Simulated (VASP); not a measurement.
Input of a VASP 6.6.1 run:

File POSCAR:

```
MgZn2O3
1.0
    3.0057061992      0.0000000000      0.0000000000
   -1.5028530996      2.6030179248      0.0000000000
    0.0000000000      0.0000000000      7.3429055976
Mg Zn O
1 2 3
Direct
    0.0000000000      0.0000000000      0.0000000000
    0.3333333333      0.6666666667      0.6682898340
    0.6666666667      0.3333333333      0.3317101660
    0.3333333333      0.6666666667      0.1613721611
    0.6666666667      0.3333333333      0.8386278389
    0.0000000000      0.0000000000      0.5000000000
```

INCAR.step1

```
SYSTEM = MgZn2O3
PREC = Accurate
ENCUT = 920
ISMEAR = 0
SIGMA = 0.01
LREAL = .False.
LASPH = .True.
NELM = 120
NBANDS = 35
GGA = PE
ALGO = Normal
EDIFF = 1E-5
LWAVE = .True.
LCHARG = .False.
GGA_COMPAT = .False.
```

INCAR.step2

```
SYSTEM = MgZn2O3
PREC = Accurate
ENCUT = 920
EDIFF = 1E-6
ISMEAR = 0
SIGMA = 0.01
LREAL = .False.
LASPH = .True.
NELM = 120
ALGO = Normal
ISIF = 2
LWAVE = .False.
LCHARG = .True.
METAGGA = R2SCAN
LMIXTAU = .True.
LELF = .True.
LVHAR = .True.
NBANDS = 35
ISTART = 1
GGA_COMPAT = .False.
```

KPOINTS

```
Automatic mesh
0
Gamma
  6 6 2
  0 0 0
```

Potentials or basis: VASP PAW PBE potentials, release 64 (Mg_sv, Zn, O).

Command:

```sh
$ cat potpaw_PBE.64/Mg_sv/POTCAR potpaw_PBE.64/Zn/POTCAR potpaw_PBE.64/O/POTCAR > POTCAR
$ cp INCAR.step1 INCAR
$ mpirun -np 1 vasp_std > vasp.out
$ cp INCAR.step2 INCAR
$ mpirun -np 1 vasp_std > vasp.out
```

Question: What does it give for the pressure?

Answer: 1.2 GPa.

Question: What does it give for the largest force?

Answer: 0.041 eV/Å.

Question: What does it give for the band gap on the k mesh?

Answer: 2.61 eV.

Stress tensor (GPa, compression positive):
```
1.24 0.00 0.00
0.00 1.24 0.00
0.00 0.00 1.10
```

Caveat: the k points lie up to 0.43 Å⁻¹ apart; the PAW data sets were made with another functional, which shifts forces and pressure a little.

Run time: the r2SCAN single point behind this (6 atoms in its input) took 2.7 min on one MPI rank of Intel Xeon 6975P-C (Granite Rapids). The host was shared with other jobs.
